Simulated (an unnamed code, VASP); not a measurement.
# CaC2 in VASP and in the unnamed code

Contents of INCAR:

```
SYSTEM = CaC2
ALGO = Normal
EDIFF = 1E-6
ENCUT = 600
GGA_COMPAT = .FALSE.
ISIF = 2
ISMEAR = 0
LASPH = .TRUE.
LCHARG = .FALSE.
LREAL = .FALSE.
LWAVE = .FALSE.
NBANDS = 16
NELM = 120
PREC = Accurate
SIGMA = 0.05
```

File KPOINTS:

```
k-points
0
G
  10 10 10
  0 0 0
```

POSCAR

```
CaC2
1.0
   -1.7849758499      1.7849758499      2.9818700956
    1.7849758499     -1.7849758499      2.9818700956
    1.7849758499      1.7849758499     -2.9818700956
Ca C
1 2
Direct
    0.0000000000      0.0000000000      0.0000000000
    0.5996770466      0.5996770466      0.0000000000
    0.4003229534      0.4003229534      0.0000000000
```

Input for the unnamed code:

```yaml
crystal:
  lattice:
    - [-1.7849758499, 1.7849758499, 2.9818700956]
    - [1.7849758499, -1.7849758499, 2.9818700956]
    - [1.7849758499, 1.7849758499, -2.9818700956]
  atoms:
    - { symbol: Ca, position: [0.0, 0.0, 0.0] }
    - { symbol: C, position: [0.5996770466, 0.5996770466, 0.0] }
    - { symbol: C, position: [0.4003229534, 0.4003229534, 0.0] }
basis:
  ecutwfc: 420
kpoints:
  mp_grid: { grid: [10, 10, 10] }
hamiltonian:
  xc: lda
scf:
  occupations: { method: gaussian, width: 0.05 }
output:
  forces: true
  stress: true
  eigenvalues: true
```

Change from the starting cell: strain -0.050 along x and y, -0.050 along z, atoms carried along.

Alike in both runs: task single point; functional LDA; k mesh 10 × 10 × 10; occupations gaussian, width 0.05 eV; no spin polarisation.

|  | VASP | unnamed code |
| --- | --- | --- |
| version | VASP 6.6.1 | unnamed code |
| potentials or method | VASP PAW LDA potentials, release 64 (Ca_sv, C) | scalar-relativistic, plane waves, PAW |
| plane-wave cutoff (eV) | 600 | 420 |
| valence electrons in the cell | 18 | 18 |

|  | VASP | unnamed code | unnamed code less VASP |
| --- | --- | --- | --- |
| gap on the k mesh at the Fermi level (eV) | 0.43 | 0.44 | +0.014 |
| least direct gap on the mesh (eV) | 1.80 | 1.82 | +0.013 |
| pressure (GPa) | 23.2 | 22.5 | -0.71 |
| traceless stress, the component that is largest in VASP (GPa) | 22.41 | 21.90 | -0.508 |
| rms of the force components (eV/Å) | 2.476 | 2.412 | -0.0638 |

LDA's correlation is that of Perdew and Zunger in VASP and of Perdew and Wang (1992) in the unnamed code. Atom by atom the forces differ by 0.064 eV/Å (rms over components).
